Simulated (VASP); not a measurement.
Write the native input for VASP 6.6.1 that does the following.

| Item | Value |
| --- | --- |
| Task | single point |
| Functional | PBE |
| Potentials or basis | VASP PAW PBE potentials, release 64 (Si, Al) |
| Cutoff | 520 eV |
| k mesh | 2 × 2 × 2 |
| Occupations | fermi-dirac, width 0.05 eV |
| Spin | collinear spin |
| Starting moments | [0.0, 0.0, 0.0, 0.0, 0.0, 0.0, 0.0, 0.0, 0.0, 0.0, 0.0, 0.0, 0.0, 0.0, 0.0, 0.0, 1.0] μB |
| Dipole correction | no |
| Further INCAR settings | LREAL = Auto; ALGO = Normal; EDIFF = 1e-06; NBANDS = 52 |

The structure of AlSi16 (a cell with a defect) lies in POSCAR:

```
AlSi16
1.0
    0.0000000000      5.4300000000      5.4300000000
    5.4300000000      0.0000000000      5.4300000000
    5.4300000000      5.4300000000      0.0000000000
Si Al
16 1
Direct
   -0.0826335175      0.1079189687      0.0306445672
    0.1590147330      0.1135451197      0.1486648250
    0.0018324125      0.0095856354      0.5593646409
    0.1548342541      0.1679650092      0.6211325967
    0.0700000000      0.4788950276     -0.0335911602
    0.1041436464      0.7172928177      0.1256353591
    0.0059668508      0.5351933702      0.4693370166
    0.1210497238      0.6279558011      0.6250460405
    0.5192817680     -0.0760773481     -0.0038858195
    0.5503591160      0.1491804788      0.1045580110
    0.5165837937      0.0071731123      0.4914456722
    0.6338858195      0.1057826888      0.6383609576
    0.5006998158      0.5070165746     -0.0023756906
    0.7019889503      0.5213443831      0.1250092081
    0.4941620626      0.4659300184      0.5340883978
    0.6158287293      0.6282044199      0.6235267035
    0.7481123389      0.7507274401      0.2448342541
```

These files were run (other wordings do the same):

INCAR

```
PREC = Accurate ; ENCUT = 520
EDIFF = 1E-6 ; ISMEAR = -1
SIGMA = 0.05 ; LREAL = Auto
LASPH = True ; NELM = 150
ALGO = Normal ; ISIF = 2
LWAVE = False ; LCHARG = False
ISPIN = 2 ; MAGMOM = 0 0 0 0 0 0 0 0 0 0 0 0 0 0 0 0 1
LORBIT = 11 ; GGA = PE
NBANDS = 52
```

KPOINTS

```
Automatic mesh
0
Gamma
  2 2 2
```

Potentials or basis: VASP PAW PBE potentials, release 64 (Si, Al).

Launch:

```console
$ cat potpaw_PBE.64/Si/POTCAR potpaw_PBE.64/Al/POTCAR > POTCAR
$ mpirun -np 1 vasp_std > vasp.out
```

It gave:

```
Pressure                                              : 3.3 GPa
Largest force                                         : 3.139 eV/Å
Net moment                                            : 0.00 μB per cell
Valence electrons inside the program's atomic spheres : Si 1.59, 1.62, 1.64, 1.67, 1.68, 1.72, 1.71, 1.66, 1.65, 1.70 (each value once); Al 0.83
```

Caveat: the k points lie up to 0.50 Å⁻¹ apart; the atoms stand as in a frame of molecular dynamics.

It took 19 min on 1 thread of Intel Xeon 8259CL, on a shared host, peak memory 0.7 GiB.
